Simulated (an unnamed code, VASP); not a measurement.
Na2BrF in VASP and in the unnamed code

The input POSCAR:

```
Na2BrF
1.0
    1.8799692527      1.0854007541      6.1284169707
   -1.8799692527      1.0854007541      6.1284169707
    0.0000000000     -2.1708015083      6.1284169706
F Br Na
1 1 2
Direct
    1.0000000000      0.0000000000      0.0000000000
    0.5000000000      0.5000000000      0.5000000000
    0.2673367675      0.2673367675      0.2673367675
    0.7326632325      0.7326632325      0.7326632325
```

File INCAR.step1:

```
SYSTEM = Na2BrF
PREC = Accurate
ENCUT = 520
ISMEAR = 0
SIGMA = 0.01
LREAL = .FALSE.
LASPH = .TRUE.
NELM = 100
NBANDS = 22
GGA = PE
ALGO = Normal
EDIFF = 1E-4
LWAVE = .TRUE.
LCHARG = .FALSE.
```

File INCAR.step2:

```
SYSTEM = Na2BrF
PREC = Accurate
ENCUT = 520
EDIFF = 1E-6
ISMEAR = 0
SIGMA = 0.01
LREAL = .FALSE.
LASPH = .TRUE.
NELM = 100
ALGO = Normal
ISIF = 2
LWAVE = .FALSE.
LCHARG = .FALSE.
METAGGA = R2SCAN
LMIXTAU = .TRUE.
NBANDS = 22
ISTART = 1
```

File KPOINTS:

```
Automatic mesh
0
G
  8 8 8
  0 0 0
```

Input for the unnamed code:

```yaml
crystal:
  lattice:
    - [1.8799692527, 1.0854007541, 6.1284169707]
    - [-1.8799692527, 1.0854007541, 6.1284169707]
    - [0.0, -2.1708015083, 6.1284169706]
  atoms:
    - { symbol: F, position: [1.0, 0.0, 0.0] }
    - { symbol: Br, position: [0.5, 0.5, 0.5] }
    - { symbol: Na, position: [0.2673367675, 0.2673367675, 0.2673367675] }
    - { symbol: Na, position: [0.7326632325, 0.7326632325, 0.7326632325] }
kpoints:
  mp_grid: { grid: [8, 8, 8] }
  band_path:
    path:
      - [0.0, 0.0, 0.0]
      - [0.5, 0.5, 0.5]
      - [0.8124214876, 0.1875785124, 0.5]
      - [0.5, -0.1875785124, 0.1875785124]
      - [0.5, 0.0, 0.0]
      - [0.3437892562, -0.3437892562, 0.0]
      - [0.6562107438, 0.0, 0.3437892562]
      - [0.5, 0.0, 0.5]
    npoints: 1
hamiltonian:
  xc: r2scan
  pseudopotentials: { paw: { folder: soft_1 } }
scf:
  occupations: { method: fixed }
  n_extra_bands: 5
output:
  forces: true
  stress: true
  eigenvalues: true
```

Alike in both runs: task single point; functional r2SCAN; k mesh 8 × 8 × 8; no spin polarisation.

```csv
,VASP,unnamed code
version,VASP 6.6.1,unnamed code
potentials or method,"VASP PAW PBE potentials, release 64 (F, Br, Na_pv)","plane waves, PAW"
plane-wave cutoff (eV),520,500
occupations,"gaussian, width 0.01 eV",fixed
valence electrons in the cell,28,32
```

The unnamed code gave:

* gap on the k mesh at the Fermi level (eV): 3.80
* pressure (GPa): 0.0
* rms of the force components (eV/Å): 0.000

Estimate VASP's values.

gap on the k mesh at the Fermi level (eV): 3.83; pressure (GPa): -0.3; rms of the force components (eV/Å): 0.007.

VASP's potentials were made for PBE, not for r2SCAN. Atom by atom the forces differ by 0.006 eV/Å (rms over components). VASP's potentials hold 28 valence electrons a cell and the unnamed code's 32, so a difference there can come from the potentials and not from the codes.

How long it took:

|  | VASP | unnamed code |
| --- | --- | --- |
| wall time | not given | 3.2 s |
| run on | 1 core | 2 threads |
| processor | AMD EPYC 7R43 (Zen 3) | AMD EPYC 9R45 (Zen 5) |
| launch command | `mpirun -np 1 vasp_std > vasp.out` | `dft run input.yaml --threads 2 --pin off --max-ram 2764MiB --backend cpu --events-out ev --progress --plain --runs-dir out` |

Each time is that of a single run on a host shared with other jobs, which can slow it. A run may also have computed things that aren't shown. The unnamed code was a development build.
